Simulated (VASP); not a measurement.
# MgS (Immm) in VASP: notebook

The runs below take MgS through single point, with LDA.

All numbers are computed with VASP 6.6.1; they aren't measurements. Logs are shortened: lines on timing, memory, paths and dates and some standing lists are left out, and cuts for length are marked.

### Step 1. The cell of the first run

Symmetry: Immm, No. 71, orthorhombic system. Conventional cell: a = 3.620 Å, b = 3.664 Å, c = 5.120 Å, α = 90.00°, β = 90.00°, γ = 90.00°. Mg (site symmetry mmm) has 6 S at 2.56 to 2.58 Å within 3.4 Å. Within 3.4 Å of S (site symmetry mmm) lie 6 Mg at 2.56 to 2.58 Å.

### Step 2. Single point, LDA (strained cell)

Input file INCAR:

```
SYSTEM = MgS
PREC = Accurate
ENCUT = 600
EDIFF = 1E-6
ISMEAR = 0
SIGMA = 0.02
LREAL = .FALSE.
LASPH = .TRUE.
NELM = 120
ALGO = Normal
ISIF = 2
LWAVE = .FALSE.
LCHARG = .FALSE.
GGA = CA
NBANDS = 11
GGA_COMPAT = .FALSE.
```

Input file KPOINTS:

```
regular mesh
0
G
  6 6 6
  0 0 0
```

Input file POSCAR:

```
MgS
1.0
    0.0155444866      2.5750472996      2.5599290576
    2.5750472996      0.0155444866      2.5599290576
    2.5905917862      2.5905917862      0.0000000000
Mg S
1 1
Direct
    0.0000000000      0.0000000000      0.0000000000
    0.5000000000      0.5000000000      0.5000000000
```

Potentials or basis: VASP PAW LDA potentials, release 64 (Mg, S).

Started as:

```console
$ cat potpaw_LDA.64/Mg/POTCAR potpaw_LDA.64/S/POTCAR > POTCAR
$ mpirun -np 1 vasp_std > vasp.out
```

OUTCAR:

```text
SYSTEM = MgS
   PREC = Accurate
   ENCUT = 600
   EDIFF = 1E-6
   ISMEAR = 0
   LREAL = .FALSE.
   LASPH = .TRUE.
   NELM = 120
   ISIF = 2
   GGA = CA

 ion  position               nearest neighbor table
   1  0.000  0.000  0.000-   2 2.56   2 2.56   2 2.58   2 2.58   2 2.58   2 2.58
   2  0.500  0.500  0.500-   1 2.56   1 2.56   1 2.58   1 2.58   1 2.58   1 2.58

  LATTYP: Found a body centered orthorhombic cell.
 ALAT       =     3.6196835911
 B/A-ratio  =     1.0121464892
 C/A-ratio  =     1.4144490772

  Lattice vectors:

 A1 = (   2.5750472996,   0.0155444866,  -2.5599290576)
 A2 = (  -2.5750472996,  -0.0155444866,  -2.5599290576)
 A3 = (   0.0155444866,   2.5750472996,   2.5599290576)

Analysis of symmetry for initial positions (statically):
=====================================================================
 Subroutine PRICEL returns:
 Original cell was already a primitive cell.

 Routine SETGRP: Setting up the symmetry group for a
 body centered orthorhombic supercell.

 Subroutine GETGRP returns: Found  8 space group operations
 (whereof  8 operations were pure point group operations)
 out of a pool of  8 trial point group operations.

The static configuration has the point symmetry D_2h.

Analysis of symmetry for dynamics (positions and initial velocities):
=====================================================================
 Subroutine PRICEL returns:
 Original cell was already a primitive cell.

 Routine SETGRP: Setting up the symmetry group for a
 body centered orthorhombic supercell.

 Subroutine GETGRP returns: Found  8 space group operations
 (whereof  8 operations were pure point group operations)
 out of a pool of  8 trial point group operations.

The dynamic configuration has the point symmetry D_2h.

 Subroutine INISYM returns: Found  8 space group operations
 (whereof  8 operations are pure point group operations),
 and found     1 'primitive' translations

----------------------------------------------------------------------------------------

                                     Primitive cell

  volume of cell :      33.9479

  direct lattice vectors                    reciprocal lattice vectors
     0.015544487  2.575047300  2.559929058    -0.195350440  0.195350440  0.195317913
     2.575047300  0.015544487  2.559929058     0.195350440 -0.195350440  0.195317913
     2.590591786  2.590591786  0.000000000     0.193006093  0.193006093 -0.195317913

  length of vectors
     3.631025614  3.631025614  3.663650039     0.338338108  0.338338108  0.335636397

  position of ions in fractional coordinates (direct lattice)
     0.000000000  0.000000000  0.000000000
     0.500000000  0.500000000  0.500000000

  ion indices of the primitive-cell ions
   primitive index   ion index
                 1           1
                 2           2

----------------------------------------------------------------------------------------

 KPOINTS: regular mesh

Automatic generation of k-mesh.
 Grid dimensions read from file:
 generate k-points for:    6    6    6

 Generating k-lattice:

  Cartesian coordinates                     Fractional coordinates (reciprocal lattice)
    -0.032558407  0.032558407  0.032552985     0.166666667 -0.000000000  0.000000000
     0.032558407 -0.032558407  0.032552985    -0.000000000  0.166666667  0.000000000
     0.032167682  0.032167682 -0.032552985     0.000000000  0.000000000  0.166666667

  Length of vectors
     0.056389685  0.056389685  0.055939400

  Shift w.r.t. Gamma in fractional coordinates (k-lattice)
     0.000000000  0.000000000  0.000000000

 Subroutine IBZKPT returns following result:
 ===========================================

 Found     46 irreducible k-points:

 Following reciprocal coordinates:
            Coordinates               Weight
  0.000000  0.000000  0.000000      1.000000
  0.166667  0.000000  0.000000      4.000000
  0.333333  0.000000  0.000000      4.000000
  0.500000  0.000000  0.000000      2.000000
  0.166667  0.166667  0.000000      2.000000
  0.333333  0.166667  0.000000      4.000000
[... 16 lines left out ...]
 -0.166667  0.333333  0.166667      4.000000
  0.500000  0.500000  0.166667      4.000000
 [... further k-points ...]
   k-points           NKPTS =     46   k-points in BZ     NKDIM =     46   number of bands    NBANDS=     11
   number of dos      NEDOS =    301   number of ions     NIONS =      2
   total plane-waves  NPLWV =  27000
   dimension x,y,z NGX =    30 NGY =   30 NGZ =   30
   dimension x,y,z NGXF=    60 NGYF=   60 NGZF=   60
   ions per type =               1   1
   NGX,Y,Z   is equivalent  to a cutoff of  13.74, 13.74, 13.61 a.u.
   NGXF,Y,Z  is equivalent  to a cutoff of  27.47, 27.47, 27.23 a.u.
 SYSTEM =  MgS
   PREC   = accura    normal or accurate (medium, high low for compatibility)
   ISTART =      0    job   : 0-new  1-cont  2-samecut
   ICHARG =      2    charge: 1-file 2-atom 10-const
   ISPIN  =      1    spin polarized calculation?
   LNONCOLLINEAR =      F non collinear calculations
   LSORBIT =      F    spin-orbit coupling
   LASPH  =      T    aspherical Exc in radial PAW
   ENCUT  =  600.0 eV  44.10 Ry    6.64 a.u.   7.25  7.25  7.32*2*pi/ulx,y,z
   NELM   =    120;   NELMIN=  2; NELMDL= -5     # of ELM steps
   EDIFF  = 0.1E-05   stopping-criterion for ELM
   LREAL  =      F    real-space projection
   EDIFFG = 0.1E-04   stopping-criterion for IOM
   NSW    =      0    number of steps for IOM
   IBRION =     -1    ionic relax: 0-MD 1-quasi-New 2-CG
   NFREE  =      0    steps in history (QN), initial steepest desc. (CG)
   ISIF   =      2    stress and relaxation
   ISYM   =      2    0-nonsym 1-usesym 2-fastsym
   POTIM  = 0.5000    time-step for ionic-motion
   TEBEG  =    0.0;   TEEND  =   0.0 temperature during run
   PSTRESS=    0.0 pullay stress
   NELECT =       8.0000    total number of electrons
   NUPDOWN=      -1.0000    fix difference up-down
   EMIN   =  10.00;   EMAX   =-10.00  energy-range for DOS
   EFERMI =   0.00;   METHOD = LEGACY
   ISMEAR =     0;   SIGMA  =   0.02  broadening in eV -4-tet -1-fermi 0-gaus
   EFERMI_NEDOS =   21; number of points for ismear=-14 and -15
   IALGO  =     38    algorithm
   IMIX   =      4    mixing-type and parameters
     AMIX     =   0.40;   BMIX     =  1.00
     AMIX_MAG =   1.60;   BMIX_MAG =  1.00
  volume/ion in A,a.u.               =      16.97       114.55
  Fermi-wavevector in a.u.,A,eV,Ry     =   1.011193  1.910877 13.912106  1.022511
  Thomas-Fermi vector in A             =   2.144228
   LORBIT       =      0    0 simple, 1 ext, 2 COOP (PROOUT), +10 PAW based schemes
   GGA     = CA    functional components
   LHFCALC =     F    Hartree Fock is set to
   AEXX    =    0.0000 exact exchange contribution
   IVDW    =     0    specifies the selected vdW correction
   LEPSILON=     F    determine dielectric tensor
   LRPA    =     F    only Hartree local field effects (RPA)
 non-spin polarized calculation
 Gauss-broadening in eV      SIGMA  =   0.02
  energy-cutoff  :      600.00
  volume of cell :       33.95
 maximum number of plane-waves:      1146
 NGX is ok and might be reduce to    30

 number of electron       8.0000001 magnetization

 Free energy of the ion-electron system (eV)
  ---------------------------------------------------
  ext. energy  EPLUGINS =         0.00000000
  ---------------------------------------------------
  free energy    TOTEN  =        -9.58692690 eV

  energy without entropy =       -9.58692690  energy(sigma->0) =       -9.58692690

 E-fermi :   4.1234     XC(G=0): -10.1394

 val. band max:        3.9867769605   @ k =   0.0000   0.0000   0.0000
 cond. band min:       6.5262514820   @ k =   0.5000   0.5000   0.0000
 fundamental gap:      2.5394745215
 Fermi energy:         4.1233679901

 k-point     1 :       0.0000    0.0000    0.0000
  band No.  band energies     occupation
      1      -8.9354      2.00000
      2       3.8737      2.00000
      3       3.9025      2.00000
      4       3.9868      2.00000
      5       7.7037      0.00000
      6      11.6064      0.00000
      7      11.7749      0.00000
      8      11.8143      0.00000
      9      14.1827      0.00000
     10      14.2641      0.00000
     11      16.3540      0.00000

 k-point     2 :       0.1667    0.0000    0.0000
  band No.  band energies     occupation
      1      -8.6484      2.00000
      2       2.2445      2.00000
      3       3.6849      2.00000
      4       3.7451      2.00000
      5       8.7494      0.00000
      6      11.5513      0.00000
      7      11.9081      0.00000
      8      12.0734      0.00000
      9      13.4197      0.00000
     10      13.5414      0.00000
     11      16.3090      0.00000

 k-point     3 :       0.3333    0.0000    0.0000
  band No.  band energies     occupation
      1      -7.9461      2.00000
      2      -0.0990      2.00000
      3       3.3629      2.00000
      4       3.4260      2.00000
      5       8.5651      0.00000
      6      11.0292      0.00000
      7      11.1753      0.00000
      8      13.4420      0.00000
      9      15.3416      0.00000
     10      15.3793      0.00000
     11      15.4957      0.00000

 k-point     4 :       0.5000    0.0000    0.0000
  band No.  band energies     occupation
      1      -7.4862      2.00000
      2      -1.1669      2.00000
      3       3.2226      2.00000
      4       3.2867      2.00000
      5       8.3028      0.00000
      6      10.5837      0.00000
      7      10.7322      0.00000
      8      14.1402      0.00000
      9      16.0931      0.00000
     10      18.4131      0.00000
     11      18.5226      0.00000

 k-point     5 :       0.1667    0.1667    0.0000
  band No.  band energies     occupation
      1      -8.5556      2.00000
      2       2.3057      2.00000
      3       3.2808      2.00000
      4       3.4126      2.00000
      5       9.3278      0.00000
      6      10.2562      0.00000
      7      11.8007      0.00000
      8      12.8381      0.00000
      9      12.9967      0.00000
     10      14.6636      0.00000
     11      17.9921      0.00000
[... 211 lines left out ...]
 k-point    21 :       0.5000    0.3333    0.1667
  band No.  band energies     occupation
      1      -7.4724      2.00000
      2       0.0181      2.00000
      3       1.5639      2.00000
      4       2.6037      2.00000
      5       9.1199      0.00000
      6      10.3960      0.00000
      7      11.1765      0.00000
      8      13.8327      0.00000
      9      15.4874      0.00000
     10      18.7977      0.00000
     11      19.3909      0.00000

 k-point    22 :      -0.3333    0.3333    0.1667
  band No.  band energies     occupation
      1      -7.1577      2.00000
      2      -0.2253      2.00000
      3       1.0118      2.00000
      4       2.1983      2.00000
      5       9.1237      0.00000
      6      10.4649      0.00000
      7      12.6266      0.00000
      8      12.8508      0.00000
      9      16.1978      0.00000
     10      17.8951      0.00000
     11      19.7876      0.00000

 k-point    23 :      -0.1667    0.3333    0.1667
  band No.  band energies     occupation
      1      -7.4695      2.00000
      2       0.0475      2.00000
      3       1.5774      2.00000
      4       2.5701      2.00000
      5       9.1045      0.00000
      6      10.3796      0.00000
      7      11.0653      0.00000
      8      13.7935      0.00000
      9      15.4824      0.00000
     10      18.8987      0.00000
     11      19.4817      0.00000

 k-point    24 :       0.5000    0.5000    0.1667
  band No.  band energies     occupation
      1      -7.2104      2.00000
      2      -0.2351      2.00000
      3       1.3924      2.00000
      4       2.4243      2.00000
      5       7.5107      0.00000
      6       9.2930      0.00000
      7      14.0335      0.00000
      8      14.2280      0.00000
      9      16.8524      0.00000
     10      18.7603      0.00000
     11      20.0392      0.00000

 [... further k-points ...]

------------------------ aborting loop because EDIFF is reached ----------------------------------------

  FORCE on cell =-STRESS in cart. coord.  units (eV):
  Direction    XX          YY          ZZ          XY          YZ          ZX
  --------------------------------------------------------------------------------------
  -------------------------------------------------------------------------------------
  Total       -0.2697284     -0.2697284     -0.1254398     -0.1435782      0.0000000      0.0000000
  in kB      -12.7298939    -12.7298939     -5.9201597     -6.7762065      0.0000000      0.0000000
  external PRESSURE =     -10.4599825 kB  Pullay stress =       0.0000000 kB

 VOLUME and BASIS-vectors are now :
 -----------------------------------------------------------------------------
  energy-cutoff  :      600.00
  volume of cell :       33.95
      direct lattice vectors                 reciprocal lattice vectors
     0.015544487  2.575047300  2.559929058    -0.195350440  0.195350440  0.195317913
     2.575047300  0.015544487  2.559929058     0.195350440 -0.195350440  0.195317913
     2.590591786  2.590591786  0.000000000     0.193006093  0.193006093 -0.195317913

 POSITION                                       TOTAL-FORCE (eV/Angst)
 -----------------------------------------------------------------------------------
      0.00000      0.00000      0.00000         0.000000      0.000000      0.000000
      2.59059      2.59059      2.55993        -0.000000     -0.000000      0.000000
 -----------------------------------------------------------------------------------
    total drift:                               -0.000000     -0.000000      0.000000

  FREE ENERGIE OF THE ION-ELECTRON SYSTEM (eV)
  ---------------------------------------------------
  free  energy   TOTEN  =        -9.5869269006 eV

  energy  without entropy=       -9.5869269006  energy(sigma->0) =       -9.58692690
```

Wall time 17 s (1 thread of Intel Xeon 8481C, shared host); peak memory 0.16 GiB.

Results:

- Free energy: -9.5869 eV
- Pressure: -1.0 GPa
- Band gap on the k mesh: 2.54 eV (least direct gap 3.72 eV)

Caveat: the cell differs from its parent crystal (strained cell). A k mesh can miss the band edges.

### Step 3. Single point, LDA (strained cell)

Input file INCAR:

```
SYSTEM = MgS
  PREC = Accurate
  ENCUT = 600
  EDIFF = 1E-6
  ISMEAR = 0
  SIGMA = 0.02
  LREAL = .FALSE.
  LASPH = .TRUE.
  NELM = 120
  ALGO = Normal
  ISIF = 2
  LWAVE = .FALSE.
  LCHARG = .TRUE.
  GGA = CA
  LELF = .TRUE.
  LVHAR = .TRUE.
  NBANDS = 11
  GGA_COMPAT = .FALSE.
```

KPOINTS is that of step 2.

Input file POSCAR:

```
MgS
1.0
    0.0157079656      2.5748838206      2.5596174010
    2.5748838206      0.0157079656      2.5596174010
    2.5905917862      2.5905917862      0.0000000000
Mg S
1 1
Direct
    0.0000000000      0.0000000000      0.0000000000
    0.5000000000      0.5000000000      0.5000000000
```

Potentials or basis: VASP PAW LDA potentials, release 64 (Mg, S).

Started as:

```console
$ cat potpaw_LDA.64/Mg/POTCAR potpaw_LDA.64/S/POTCAR > POTCAR
$ mpirun -np 1 vasp_std > vasp.out
```

OUTCAR:

```text
SYSTEM = MgS
   PREC = Accurate
   ENCUT = 600
   EDIFF = 1E-6
   ISMEAR = 0
   LREAL = .FALSE.
   LASPH = .TRUE.
   NELM = 120
   ISIF = 2
   GGA = CA

 ion  position               nearest neighbor table
   1  0.000  0.000  0.000-   2 2.56   2 2.56   2 2.57   2 2.57   2 2.57   2 2.57
   2  0.500  0.500  0.500-   1 2.56   1 2.56   1 2.57   1 2.57   1 2.57   1 2.57

  LATTYP: Found a body centered orthorhombic cell.
 ALAT       =     3.6192212026
 B/A-ratio  =     1.0122758001
 C/A-ratio  =     1.4144575629

  Lattice vectors:

[... 525 lines left out ...]

  FORCE on cell =-STRESS in cart. coord.  units (eV):
  Direction    XX          YY          ZZ          XY          YZ          ZX
  --------------------------------------------------------------------------------------
  -------------------------------------------------------------------------------------
  Total       -0.2659123     -0.2659123     -0.1200462     -0.1450833      0.0000000      0.0000000
  in kB      -12.5529209    -12.5529209     -5.6670235     -6.8489499      0.0000000      0.0000000
  external PRESSURE =     -10.2576217 kB  Pullay stress =       0.0000000 kB

 VOLUME and BASIS-vectors are now :
 -----------------------------------------------------------------------------
  energy-cutoff  :      600.00
  volume of cell :       33.94
      direct lattice vectors                 reciprocal lattice vectors
     0.015707966  2.574883821  2.559617401    -0.195375398  0.195375398  0.195341694
     2.574883821  0.015707966  2.559617401     0.195375398 -0.195375398  0.195341694
     2.590591786  2.590591786  0.000000000     0.193006093  0.193006093 -0.195341694

 POSITION                                       TOTAL-FORCE (eV/Angst)
 -----------------------------------------------------------------------------------
      0.00000      0.00000      0.00000         0.000000      0.000000      0.000000
      2.59059      2.59059      2.55962        -0.000000      0.000000     -0.000000
 -----------------------------------------------------------------------------------
    total drift:                               -0.000000     -0.000000      0.000000

  FREE ENERGIE OF THE ION-ELECTRON SYSTEM (eV)
  ---------------------------------------------------
  free  energy   TOTEN  =        -9.5869567122 eV

  energy  without entropy=       -9.5869567122  energy(sigma->0) =       -9.58695671
```

OSZICAR:

```text
N       E                     dE             d eps       ncg     rms          rms(c)
DAV:   1     0.201680796688E+02    0.20168E+02   -0.39181E+03  1052   0.665E+02
DAV:   2    -0.865946754164E+01   -0.28828E+02   -0.27316E+02  1293   0.105E+02
DAV:   3    -0.100065322084E+02   -0.13471E+01   -0.13442E+01  1267   0.229E+01
DAV:   4    -0.100145655764E+02   -0.80334E-02   -0.80324E-02  1199   0.210E+00
DAV:   5    -0.100146301010E+02   -0.64525E-04   -0.64524E-04  1297   0.188E-01    0.457E+00
DAV:   6    -0.964105190747E+01    0.37358E+00   -0.79583E-01  1135   0.348E+00    0.352E+00
DAV:   7    -0.959207741065E+01    0.48974E-01   -0.19057E-01  1221   0.182E+00    0.218E+00
DAV:   8    -0.958731413009E+01    0.47633E-02   -0.11501E-02  1141   0.594E-01    0.858E-01
DAV:   9    -0.958698436058E+01    0.32977E-03   -0.60192E-04  1199   0.128E-01    0.369E-01
DAV:  10    -0.958696276892E+01    0.21592E-04   -0.52671E-05  1195   0.355E-02    0.152E-01
DAV:  11    -0.958695666534E+01    0.61036E-05   -0.29761E-05  1171   0.236E-02    0.166E-02
DAV:  12    -0.958695671223E+01   -0.46890E-07   -0.32242E-07   704   0.403E-03
   1 F= -.95869567E+01 E0= -.95869567E+01  d E =-.780654E-24
```

stdout:

```text
POSCAR found type information on POSCAR MgS
 POSCAR found :  2 types and       2 ions
 scaLAPACK will be used
 LDA part: xc-table for (Slater(with rela. corr.)+CA(PZ))
 , standard interpolation
 POSCAR, INCAR and KPOINTS ok, starting setup
 FFT: planning ... GRIDC
 FFT: planning ... GRID_SOFT
 FFT: planning ... GRID
 WAVECAR not read
 entering main loop
```

Run time: 43 s. Hardware: 1 thread of Intel Xeon 8481C, shared host; peak memory 0.16 GiB.

Results:

| Item | Value |
| --- | --- |
| Free energy | -9.5870 eV |
| Pressure | -1.0 GPa |
| Band gap on the k mesh | 2.54 eV (least direct gap 3.72 eV) |

Stress tensor (GPa, compression positive):
```
-1.26 -0.68  0.00
-0.68 -1.26  0.00
 0.00  0.00 -0.57
```

Caveat: the cell differs from its parent crystal (strained cell). A k mesh can miss the band edges.

(Part 1 of 2 ends here.)
